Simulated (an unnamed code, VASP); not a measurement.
One calculation of Pd, two programs

```
Pd
1.0
     0.00000    1.97098    1.97098
     1.97098    0.00000    1.97098
     1.97098    1.97098    0.00000
Pd
1
Direct
  0.00000 0.00000 0.00000
```

Alike in both runs: functional PBE; k mesh 18 × 18 × 18; occupations gaussian, width 0.1 eV; no spin polarisation.

The unnamed code relaxed the structure, and its values are those at the end. VASP's run is a single point on that final structure, the one shown.

```csv
,VASP,unnamed code
version,VASP 6.6.1,unnamed code
potentials or method,"VASP PAW PBE potentials, release 64 (Pd)","scalar-relativistic, plane waves, PAW"
plane-wave cutoff (eV),500,600
valence electrons in the cell,10,18
```

|  | VASP | unnamed code | unnamed code less VASP |
| --- | --- | --- | --- |
| gap on the k mesh at the Fermi level (eV) | none | none | - |
| pressure (GPa) | -0.2 | 0.0 | +0.20 |

A gap of «none» marks a metal or a gap that the smearing closes. VASP's potentials hold 10 valence electrons a cell and the unnamed code's 18, so a difference there can come from the potentials and not from the codes.

How long it took:

- unnamed code: 8.9 s of wall time on 1 thread of an Intel Xeon 6975P-C (Granite Rapids), started by `dft run input.yaml --threads 1 --pin off --max-ram 3072MiB --backend cpu --events-out ev --progress --plain --runs-dir out`.

Each run was timed once on a host shared with other jobs, which can slow it. The unnamed code's time covers its whole relaxation, of 5 steps. The unnamed code was a development build. These times show the scale of the cost.
